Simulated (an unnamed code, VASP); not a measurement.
# La: VASP beside the unnamed code

Contents of INCAR:

```
SYSTEM = La
ALGO = Normal ; EDIFF = 1E-7
ENCUT = 520 ; GGA = PE
ISIF = 2 ; ISMEAR = -1
LASPH = .TRUE. ; LCHARG = .FALSE.
LREAL = .FALSE. ; LWAVE = .FALSE.
NBANDS = 30 ; NELM = 100
PREC = Accurate ; SIGMA = 0.1
```

Contents of KPOINTS:

```
k-points
0
G
  13 13 4
  0 0 0
```

The input POSCAR:

```
La
1.0
    3.8223445319      0.0000000000      0.0000000000
   -1.9111722659      3.3102474667      0.0000000000
    0.0000000000      0.0000000000     12.2720998718
La
4
Direct
    0.0000000000      1.0000000000      1.0000000000
    0.0000000000      1.0000000000      0.5000000000
    0.3333333333      0.6666666667      0.7500000000
    0.6666666667      0.3333333333      0.2500000000
```

Input for the unnamed code:

```yaml
crystal:
  lattice:
    - [3.8223445319, 0.0, 0.0]
    - [-1.9111722659, 3.3102474667, 0.0]
    - [0.0, 0.0, 12.2720998718]
  atoms:
    - { symbol: La, position: [0.0, 1.0, 1.0] }
    - { symbol: La, position: [0.0, 1.0, 0.5] }
    - { symbol: La, position: [0.3333333333, 0.6666666667, 0.75] }
    - { symbol: La, position: [0.6666666667, 0.3333333333, 0.25] }
hamiltonian:
  xc: pbe
  pseudopotentials:
    kind: paw
    paw:
      La: "pseudopotentials/La.paw"
basis:
  ecutwfc: 420
  fft_grid_basis: typed
kpoints:
  mp_grid: { grid: [13, 13, 4], shift: [0, 0, 0] }
magnetization:
  spin_polarized: false
scf:
  occupations: { method: fermi_dirac, width: 0.1 }
output:
  stress: true
```

Alike in both runs: task single point; functional PBE; k mesh 13 × 13 × 4; occupations fermi-dirac, width 0.1 eV; no spin polarisation.

|  | VASP | unnamed code |
| --- | --- | --- |
| version | VASP 6.6.1 | unnamed code |
| potentials or method | VASP PAW PBE potentials, release 64 (La) | plane waves (420 eV) with PAW, scalar-relativistic |
| plane-wave cutoff (eV) | 520 | 420 |
| valence electrons in the cell | 44 | 44 |

```tsv
	VASP	unnamed code	unnamed code less VASP
pressure (GPa)	-0.9	-1.0	-0.06
```

Neither program's run includes spin-orbit coupling.
